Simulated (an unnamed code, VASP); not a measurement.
One calculation of InSb, two programs

```xyz
4
Lattice="5.2499 0.0000 0.0000 0.0000 5.5978 0.0000 0.0000 0.0000 3.0630" Properties=species:S:1:pos:R:3 pbc="T T T"
In    0.0000    0.0000    0.0000
In    2.6249    2.7989    0.0000
Sb    2.6249    0.0000    2.5576
Sb    0.0000    2.7989    0.5054
```

Change from the starting cell: equal xx and yy strain of -2 %, crystal datasets.

Alike in both runs: task electric field gradients; functional PBE; k mesh 6 × 6 × 11; occupations fermi-dirac, width 0.08 eV; no spin polarisation.

```csv
,VASP,unnamed code
version,VASP 6.6.1,unnamed code
potentials or method,"VASP PAW PBE potentials, release 64 (In_d, Sb), cutoff 520 eV","all-electron PAW with datasets made for the crystal, scalar-relativistic"
```

The unnamed code gave:

* pressure (GPa): 23.7
* traceless stress, the component that is largest in VASP (GPa): 15.40
* rms of the force components (eV/Å): 0.431
* size of Vzz on the site where it differs most (V/Å²): 81.7

**Question.** Which values does VASP return?

**Answer.** Pressure (GPa): 23.7; traceless stress, the component that is largest in VASP (GPa): 15.36; rms of the force components (eV/Å): 0.431; size of Vzz on the site where it differs most (V/Å²): 93.2.

Atom by atom the forces differ by 0.001 eV/Å (rms over components). The unnamed code ran all-electron here, and VASP with PAW potentials.

Neither program's run includes spin-orbit coupling.

How long it took:

|  | VASP | unnamed code |
| --- | --- | --- |
| wall time | not given | 35 s |
| run on | 1 core | 1 thread |
| processor | Intel Xeon 6975P-C (Granite Rapids) | Intel Xeon Platinum 8488C (Sapphire Rapids) |
| launch command | `mpirun -np 1 vasp_std > vasp.out` | `dft run input.yaml --threads 1 --pin off --max-ram 4096MiB --backend cpu --events-out ev --progress --plain --runs-dir out` |

Each time is that of a single run on a host shared with other jobs, which can slow it. A time includes anything else that the run computed. The unnamed code was a development build. These times show the scale of the cost.
